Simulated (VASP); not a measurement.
# SbAs in VASP: a series of runs

The runs below take SbAs through single point, with PBE, r2SCAN.

Everything below comes from runs of VASP 6.6.1. Logs are shortened: lines on timing, memory, paths and dates and some standing lists are left out, and cuts for length are marked.

**1. The cell of the first run**

The cell holds a slab with vacuum, 4 atoms: a = 4.913 Å, b = 3.945 Å, c = 28.624 Å, α = 90.00°, β = 90.00°, γ = 90.00°.

**2. Single point, PBE**

INCAR

```
PREC = Accurate ; ENCUT = 400
EDIFF = 1E-6 ; ISMEAR = 0
SIGMA = 0.01 ; LREAL = False
LASPH = True ; NELM = 120
ALGO = Normal ; ISIF = 2
LWAVE = False ; LCHARG = False
LDIPOL = True ; IDIPOL = 3
DIPOL = 0.5 0.5 0.332 ; GGA = PE
NBANDS = 18 ; GGA_COMPAT = False
NELMDL = -8
```

KPOINTS

```
Automatic mesh
0
Gamma
  6 6 1
```

POSCAR

```
SbAs
1.0
    4.9129172090      0.0000000000      0.0000000000
    0.0000000000      3.9448011990      0.0000000000
    0.0000000000      0.0000000000     28.6240584356
As Sb
2 2
Direct
    0.0484718665      0.0000000000      0.3737484909
    0.9515281335      0.0000000000      0.2900288013
    0.4159602574      0.5000000000      0.3799557959
    0.5840397426      0.5000000000      0.2838214963
```

Potentials or basis: VASP PAW PBE potentials, release 64 (As, Sb).

Run with:

```bash
cat potpaw_PBE.64/As/POTCAR potpaw_PBE.64/Sb/POTCAR > POTCAR
mpirun -np 1 vasp_std > vasp.out
```

OUTCAR:

```text
PREC = Accurate
   ENCUT = 400
   EDIFF = 1E-6
   ISMEAR = 0
   LREAL = False
   LASPH = True
   NELM = 120
   ISIF = 2
   GGA = PE
   NELMDL = -8

 ion  position               nearest neighbor table
   1  0.048  0.000  0.374-   2 2.44   3 2.68   3 2.68
   2  0.952  0.000  0.290-   1 2.44   4 2.68   4 2.68
   3  0.416  0.500  0.380-   1 2.68   1 2.68   4 2.87
   4  0.584  0.500  0.284-   2 2.68   2 2.68   3 2.87

  LATTYP: Found a simple orthorhombic cell.
 ALAT       =     3.9448011990
 B/A-ratio  =     1.2454156651
 C/A-ratio  =     7.2561472661

  Lattice vectors:

 A1 = (   0.0000000000,  -3.9448011990,   0.0000000000)
 A2 = (   4.9129172090,   0.0000000000,   0.0000000000)
 A3 = (   0.0000000000,   0.0000000000,  28.6240584356)

Analysis of symmetry for initial positions (statically):
=====================================================================
 Subroutine PRICEL returns:
 Original cell was already a primitive cell.

 Routine SETGRP: Setting up the symmetry group for a
 simple orthorhombic supercell.

 Subroutine GETGRP returns: Found  4 space group operations
 (whereof  2 operations were pure point group operations)
 out of a pool of  8 trial point group operations.

The static configuration has the point symmetry C_1h.
 The point group associated with its full space group is C_2h.

Analysis of symmetry for dynamics (positions and initial velocities):
=====================================================================
 Subroutine PRICEL returns:
 Original cell was already a primitive cell.

 Routine SETGRP: Setting up the symmetry group for a
 simple orthorhombic supercell.

 Subroutine GETGRP returns: Found  4 space group operations
 (whereof  2 operations were pure point group operations)
 out of a pool of  8 trial point group operations.

The dynamic configuration has the point symmetry C_1h.
 The point group associated with its full space group is C_2h.

 Subroutine INISYM returns: Found  4 space group operations
 (whereof  2 operations are pure point group operations),
 and found     1 'primitive' translations

----------------------------------------------------------------------------------------

                                     Primitive cell

  volume of cell :     554.7480

  direct lattice vectors                    reciprocal lattice vectors
     4.912917209  0.000000000  0.000000000     0.203545054  0.000000000  0.000000000
     0.000000000  3.944801199  0.000000000     0.000000000  0.253498199  0.000000000
     0.000000000  0.000000000 28.624058436     0.000000000  0.000000000  0.034935647

  length of vectors
     4.912917209  3.944801199 28.624058436     0.203545054  0.253498199  0.034935647

  position of ions in fractional coordinates (direct lattice)
     0.048471867  0.000000000  0.373748491
     0.951528133  0.000000000  0.290028801
     0.415960257  0.500000000  0.379955796
     0.584039743  0.500000000  0.283821496

  ion indices of the primitive-cell ions
   primitive index   ion index
                 1           1
                 2           2
                 3           3
                 4           4

----------------------------------------------------------------------------------------

 KPOINTS: Automatic mesh

Automatic generation of k-mesh.
 Grid dimensions read from file:
 generate k-points for:    6    6    1

 Generating k-lattice:

  Cartesian coordinates                     Fractional coordinates (reciprocal lattice)
     0.033924176  0.000000000  0.000000000     0.166666667  0.000000000  0.000000000
     0.000000000  0.042249700  0.000000000     0.000000000  0.166666667  0.000000000
     0.000000000  0.000000000  0.034935647     0.000000000  0.000000000  1.000000000

  Length of vectors
     0.033924176  0.042249700  0.034935647

  Shift w.r.t. Gamma in fractional coordinates (k-lattice)
     0.000000000  0.000000000  0.000000000

 Subroutine IBZKPT returns following result:
 ===========================================

 Found     16 irreducible k-points:

 Following reciprocal coordinates:
            Coordinates               Weight
  0.000000  0.000000  0.000000      1.000000
  0.166667  0.000000  0.000000      2.000000
  0.333333  0.000000  0.000000      2.000000
  0.500000  0.000000  0.000000      1.000000
  0.000000  0.166667  0.000000      2.000000
  0.166667  0.166667  0.000000      4.000000
[... 8 lines left out ...]
  0.333333  0.500000  0.000000      2.000000
  0.500000  0.500000  0.000000      1.000000
   k-points           NKPTS =     16   k-points in BZ     NKDIM =     16   number of bands    NBANDS=     18
   number of dos      NEDOS =    301   number of ions     NIONS =      4
   total plane-waves  NPLWV = 172032
   dimension x,y,z NGX =    32 NGY =   28 NGZ =  192
   dimension x,y,z NGXF=    64 NGYF=   56 NGZF=  384
   ions per type =               2   2
   NGX,Y,Z   is equivalent  to a cutoff of  10.83, 11.80, 11.15 a.u.
   NGXF,Y,Z  is equivalent  to a cutoff of  21.66, 23.60, 22.30 a.u.
 SYSTEM =  unknown system
   PREC   = accura    normal or accurate (medium, high low for compatibility)
   ISTART =      0    job   : 0-new  1-cont  2-samecut
   ICHARG =      2    charge: 1-file 2-atom 10-const
   ISPIN  =      1    spin polarized calculation?
   LNONCOLLINEAR =      F non collinear calculations
   LSORBIT =      F    spin-orbit coupling
   LASPH  =      T    aspherical Exc in radial PAW
   ENCUT  =  400.0 eV  29.40 Ry    5.42 a.u.   8.01  6.43 46.68*2*pi/ulx,y,z
   NELM   =    120;   NELMIN=  2; NELMDL= -8     # of ELM steps
   EDIFF  = 0.1E-05   stopping-criterion for ELM
   LREAL  =      F    real-space projection
   EDIFFG = 0.1E-04   stopping-criterion for IOM
   NSW    =      0    number of steps for IOM
[... 5 lines left out ...]
   TEBEG  =    0.0;   TEEND  =   0.0 temperature during run
   PSTRESS=    0.0 pullay stress
   NELECT =      20.0000    total number of electrons
   NUPDOWN=      -1.0000    fix difference up-down
   EMIN   =  10.00;   EMAX   =-10.00  energy-range for DOS
   EFERMI =   0.00;   METHOD = LEGACY
   ISMEAR =     0;   SIGMA  =   0.01  broadening in eV -4-tet -1-fermi 0-gaus
   EFERMI_NEDOS =   21; number of points for ismear=-14 and -15
   IALGO  =     38    algorithm
   IMIX   =      4    mixing-type and parameters
     AMIX     =   0.40;   BMIX     =  1.00
     AMIX_MAG =   1.60;   BMIX_MAG =  1.00
  volume/ion in A,a.u.               =     138.69       935.91
  Fermi-wavevector in a.u.,A,eV,Ry     =   0.540820  1.022002  3.979520  0.292486
  Thomas-Fermi vector in A             =   1.568124
   LORBIT       =      0    0 simple, 1 ext, 2 COOP (PROOUT), +10 PAW based schemes
   GGA     = PE    functional components
   LHFCALC =     F    Hartree Fock is set to
   AEXX    =    0.0000 exact exchange contribution
   IVDW    =     0    specifies the selected vdW correction
   LEPSILON=     F    determine dielectric tensor
   LRPA    =     F    only Hartree local field effects (RPA)
 non-spin polarized calculation
 Gauss-broadening in eV      SIGMA  =   0.01
  energy-cutoff  :      400.00
  volume of cell :      554.75
 maximum number of plane-waves:     10156
   NGX = 17   NGY = 13   NGZ = 93

 dipolmoment           0.000000      0.000000     -0.000047 electrons x Angstroem

 number of electron      20.0000004 magnetization

 dipolmoment           0.000000      0.000000      0.000002 electrons x Angstroem

 Free energy of the ion-electron system (eV)
  ---------------------------------------------------
  ext. energy  EPLUGINS =         0.00000000
  ---------------------------------------------------
  free energy    TOTEN  =       -17.31150317 eV

  energy without entropy =      -17.31150317  energy(sigma->0) =      -17.31150317

 E-fermi :  -2.3836     XC(G=0):  -2.2955

 val. band max:       -2.4814302361   @ k =   0.3333   0.0000   0.0000
 cond. band min:      -1.7775069002   @ k =   0.0000   0.0000   0.0000
 fundamental gap:      0.7039233359
 Fermi energy:        -2.3835819636

 k-point     1 :       0.0000    0.0000    0.0000
  band No.  band energies     occupation
      1     -15.5801      2.00000
      2     -13.4782      2.00000
      3     -10.8374      2.00000
      4      -8.1376      2.00000
      5      -6.6775      2.00000
      6      -5.9272      2.00000
[... 10 lines left out ...]
     17       2.0471      0.00000
     18       2.4352      0.00000

 k-point     2 :       0.1667    0.0000    0.0000
  band No.  band energies     occupation
      1     -15.4764      2.00000
      2     -13.5300      2.00000
      3     -10.9662      2.00000
      4      -8.7367      2.00000
      5      -6.3470      2.00000
      6      -5.4391      2.00000
[... 10 lines left out ...]
     17       1.9187      0.00000
     18       2.1078      0.00000

 k-point     3 :       0.3333    0.0000    0.0000
  band No.  band energies     occupation
      1     -15.2107      2.00000
      2     -13.7406      2.00000
      3     -11.0026      2.00000
      4      -9.6978      2.00000
      5      -5.8026      2.00000
      6      -4.6904      2.00000
[... 10 lines left out ...]
     17       2.0930      0.00000
     18       2.4999      0.00000

 k-point     4 :       0.5000    0.0000    0.0000
  band No.  band energies     occupation
      1     -15.0172      2.00000
      2     -13.9334      2.00000
      3     -10.7502      2.00000
      4     -10.3292      2.00000
      5      -5.3031      2.00000
      6      -4.7494      2.00000
[... 207 lines left out ...]
      4     -10.6312      2.00000
      5      -6.2726      2.00000
      6      -5.8474      2.00000
[... 10 lines left out ...]
     17       2.8344      0.00000
     18       3.4074      0.00000

 k-point    15 :       0.3333    0.5000    0.0000
  band No.  band energies     occupation
      1     -14.2133      2.00000
      2     -12.2739      2.00000
      3     -11.8058      2.00000
      4     -10.6444      2.00000
      5      -6.7690      2.00000
      6      -6.4768      2.00000
[... 10 lines left out ...]
     17       2.5832      0.00000
     18       3.2252      0.00000

 k-point    16 :       0.5000    0.5000    0.0000
  band No.  band energies     occupation
      1     -14.1689      2.00000
      2     -12.1645      2.00000
      3     -11.7899      2.00000
      4     -10.6734      2.00000
      5      -6.9524      2.00000
      6      -6.6577      2.00000
[... 10 lines left out ...]
     17       3.0102      0.00000
     18       3.5886      0.00000

------------------------ aborting loop because EDIFF is reached ----------------------------------------

 vacuum level on the upper side and lower side of the slab       (xc-potential included)        -0.006        -0.006

  FORCE on cell =-STRESS in cart. coord.  units (eV):
  Direction    XX          YY          ZZ          XY          YZ          ZX
  --------------------------------------------------------------------------------------
  -------------------------------------------------------------------------------------
  Total        0.8719298      1.2279131      1.1703742      0.0000000      0.0000000      0.1157205
  in kB        2.5182355      3.5463568      3.3801777      0.0000000      0.0000000      0.3342142
  external PRESSURE =       3.1482567 kB  Pullay stress =       0.0000000 kB

 VOLUME and BASIS-vectors are now :
 -----------------------------------------------------------------------------
  energy-cutoff  :      400.00
  volume of cell :      554.75
      direct lattice vectors                 reciprocal lattice vectors
     4.912917209  0.000000000  0.000000000     0.203545054  0.000000000  0.000000000
     0.000000000  3.944801199  0.000000000     0.000000000  0.253498199  0.000000000
     0.000000000  0.000000000 28.624058436     0.000000000  0.000000000  0.034935647

 POSITION                                       TOTAL-FORCE (eV/Angst)
 -----------------------------------------------------------------------------------
      0.23814      0.00000     10.69820        -0.262884      0.000000      0.252218
      4.67478      0.00000      8.30180         0.262884      0.000000     -0.252218
      2.04358      1.97240     10.87588         0.270882      0.000000      0.210151
      2.86934      1.97240      8.12412        -0.270882      0.000000     -0.210151
 -----------------------------------------------------------------------------------
    total drift:                               -0.000000      0.000000      0.000011

  FREE ENERGIE OF THE ION-ELECTRON SYSTEM (eV)
  ---------------------------------------------------
  free  energy   TOTEN  =       -17.3115031735 eV

  energy  without entropy=      -17.3115031735  energy(sigma->0) =      -17.31150317

 vacuum level on the upper side and lower side of the slab         1.937         1.937
```

Run time: 5 min. Hardware: 1 thread of Intel Xeon 8259CL, shared host; peak memory 0.46 GiB.

Results:

- Free energy: -17.3115 eV
- Largest force: 0.364 eV/Å
- Band gap on the k mesh: 0.70 eV (least direct gap 0.85 eV)

Forces on the atoms (eV/Å):
```
As  -0.263  0.000  0.252
As   0.263  0.000 -0.252
Sb   0.271  0.000  0.210
Sb  -0.271  0.000 -0.210
```

Caveat: semilocal functionals underestimate gaps, and a narrow one can read as zero; spin-orbit coupling is left out, which moves the levels of the heavy elements.

**3. Single point, r2SCAN**

POSCAR is that of step 2.

INCAR.step1

```
SYSTEM = SbAs
PREC = Accurate
ENCUT = 440
ISMEAR = 0
SIGMA = 0.01
LREAL = .False.
LASPH = .True.
NELM = 120
LDIPOL = .True.
IDIPOL = 3
DIPOL = 0.5 0.5 0.332
NBANDS = 18
GGA = PE
ALGO = Normal
EDIFF = 1E-5
LWAVE = .True.
LCHARG = .False.
GGA_COMPAT = .False.
NELMDL = -8
```

INCAR.step2

```
SYSTEM = SbAs
PREC = Accurate
ENCUT = 440
EDIFF = 1E-6
ISMEAR = 0
SIGMA = 0.01
LREAL = .False.
LASPH = .True.
NELM = 120
ALGO = Normal
ISIF = 2
LWAVE = .False.
LCHARG = .False.
LDIPOL = .True.
IDIPOL = 3
DIPOL = 0.5 0.5 0.332
METAGGA = R2SCAN
LMIXTAU = .True.
NBANDS = 18
ISTART = 1
GGA_COMPAT = .False.
```

KPOINTS

```
Automatic mesh
0
Gamma
  6 6 1
  0 0 0
```

Potentials or basis: VASP PAW PBE potentials, release 64 (As, Sb).

Run with:

```bash
cat potpaw_PBE.64/As/POTCAR potpaw_PBE.64/Sb/POTCAR > POTCAR
cp INCAR.step1 INCAR
mpirun -np 1 vasp_std > vasp.out
cp INCAR.step2 INCAR
mpirun -np 1 vasp_std > vasp.out
```

Run time: 16 min. Hardware: 1 thread of Intel Xeon 8259CL, shared host; peak memory 0.56 GiB.

Results (log left out):

* Free energy: -80.5019 eV
* Largest force: 0.064 eV/Å
* Band gap on the k mesh: 0.87 eV (least direct gap 1.05 eV)

Forces in eV/Å, atoms in the order of the input:
```
As  -0.037  0.000  0.013
As   0.037  0.000 -0.013
Sb   0.040  0.000  0.050
Sb  -0.040  0.000 -0.050
```

Levels at points of the mesh, in eV from the valence-band top:
```csv
k point,band 8,band 9,band 10,band 11,band 12,band 13
"(0.00, 0.00, 0.00)",-1.55,-1.18,-0.18,0.87,2.21,2.62
"(0.50, 0.00, 0.00)",-1.42,-0.72,-0.36,1.27,1.72,2.70
"(0.00, 0.50, 0.00)",-1.74,-1.73,-1.66,1.11,1.42,1.61
"(0.50, 0.50, 0.00)",-3.54,-1.72,-1.16,2.56,2.60,4.17
```

Caveat: the PAW data sets were made with another functional, which shifts forces and pressure a little; spin-orbit coupling is left out, which moves the levels of the heavy elements.
